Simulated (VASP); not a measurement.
Al6N, 14 atoms in the cell. The cell holds a slab with vacuum, 14 atoms: a = 5.714 Å, b = 5.714 Å, c = 22.175 Å, α = 90.00°, β = 90.00°, γ = 90.00°. 

| Item | Value |
| --- | --- |
| Program | VASP 6.6.1 |
| Task | single point |
| Functional | PBE |
| Potentials or basis | VASP PAW PBE potentials, release 64 (Al, N) |
| Cutoff | 520 eV |
| k mesh | 5 × 5 × 1 |
| Occupations | gaussian, width 0.1 eV |
| Spin | no spin polarisation |
| Dipole correction | yes |
| Further INCAR settings | ALGO = Fast; EDIFF = 1e-06; NBANDS = 36 |

Potentials or basis: VASP PAW PBE potentials, release 64 (Al, N).

The run is started by

```bash
$ cat potpaw_PBE.64/Al/POTCAR potpaw_PBE.64/N/POTCAR > POTCAR
$ mpirun -np 1 vasp_std > vasp.out
```

Hardware: 1 thread of Oxide Virtual Turin-like Processor, on a shared host.

Problem. Estimate the wall time of this run.

Solution. Run time: 9.2 min on 1 thread of Oxide Virtual Turin-like Processor (shared host), peak memory 0.63 GiB. Counts: scf iterations 28, k points 9.
